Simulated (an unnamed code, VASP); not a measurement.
WS2 in VASP and in the unnamed code

```
CELL_PARAMETERS angstrom
3.13074 0.00000 0.00000
-1.56537 2.71130 0.00000
0.00000 0.00000 25.13128
ATOMIC_POSITIONS crystal
S 0.33333 0.66667 0.58671
S 0.33333 0.66667 0.71302
W 0.00000 0.00000 0.65070
```

Alike in both runs: task single point; functional PBEsol; dispersion D4; k mesh 12 × 12 × 1; occupations gaussian, width 0.04 eV; no spin polarisation.

|  | VASP | unnamed code |
| --- | --- | --- |
| version | VASP 6.6.1 | unnamed code |
| potentials or method | VASP PAW PBE potentials, release 64 (S, W_sv), cutoff 400 eV | scalar-relativistic, plane waves, PAW |
| valence electrons in the cell | 26 | 26 |

The unnamed code gave:

- gap on the k mesh at the Fermi level (eV): 1.93
- least direct gap on the mesh (eV): 2.05
- rms of the force components (eV/Å): 0.323

What did VASP give for the same quantities?

gap on the k mesh at the Fermi level (eV): 1.93; least direct gap on the mesh (eV): 2.05; rms of the force components (eV/Å): 0.319.

VASP's potentials were made for PBE, not for PBEsol, and the unnamed code warns of the same on its side. The unnamed code's warnings: xc potential rough in thin density.

Neither program's run includes spin-orbit coupling.

Cost of the runs:

|  | VASP | unnamed code |
| --- | --- | --- |
| wall time | not given | 5.1 s |
| run on | 1 core | 2 threads |
| processor | Intel Xeon 8259CL | Intel Xeon Platinum 8488C (Sapphire Rapids) |
| launch command | `mpirun -np 1 vasp_std > vasp.out` | `dft run input.yaml --threads 2 --pin off --max-ram 5120MiB --backend cpu --events-out ev --progress --plain --runs-dir out` |

Each time is that of a single run on a shared host, so it is rough. A time includes anything else that the run computed. The unnamed code was a development build.
